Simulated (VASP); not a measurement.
Si: electric field gradients with PBE

The system is Si, a slab with vacuum.

```xyz
1
Lattice="2.4067 0.0000 0.0000 0.0000 2.4067 0.0000 0.0000 0.0000 16.0000" Properties=species:S:1:pos:R:3 pbc="T T T"
Si    0.0000    0.0000    8.0000
```

| Item | Value |
| --- | --- |
| Program | VASP 6.6.1 |
| Task | electric field gradients |
| Functional | PBE |
| Potentials or basis | VASP PAW PBE potentials, release 64 (Si) |
| Cutoff | 400 eV |
| k mesh | 17 × 17 × 1 |
| Occupations | fermi-dirac, width 0.05 eV |
| Spin | no spin polarisation |
| Dipole correction | yes |
| Further INCAR settings | ALGO = Normal; EDIFF = 1e-08; NBANDS = 8; NELMDL = -8 |

```
Band gap on the k mesh                  : zero (bands 2 and 3 overlap by 1.15 eV)
Largest electric field gradient by atom : Si +50.2 V/Å²
```

Levels at points of the mesh, in eV from the Fermi level:
| k point | band 1 | band 2 | band 3 | band 4 | band 5 | band 6 | band 7 |
| --- | --- | --- | --- | --- | --- | --- | --- |
| (0.00, 0.00, 0.00) | -11.57 | -3.19 | 3.10 | 4.58 | 4.96 | 6.96 | 6.96 |

Electric field gradients, principal values (V/Å²):
| atom | least | middle | greatest (by size) |
| --- | --- | --- | --- |
| 1 Si | -25.079 | -25.079 | 50.157 |

Wall time 23 s on 1 thread of Intel Xeon 8481C, with other jobs on the host, peak memory 0.17 GiB.

Caveat: without QUAD_EFG the Cq values of the log hold for a quadrupole moment of 1 mb, not for the nuclei.
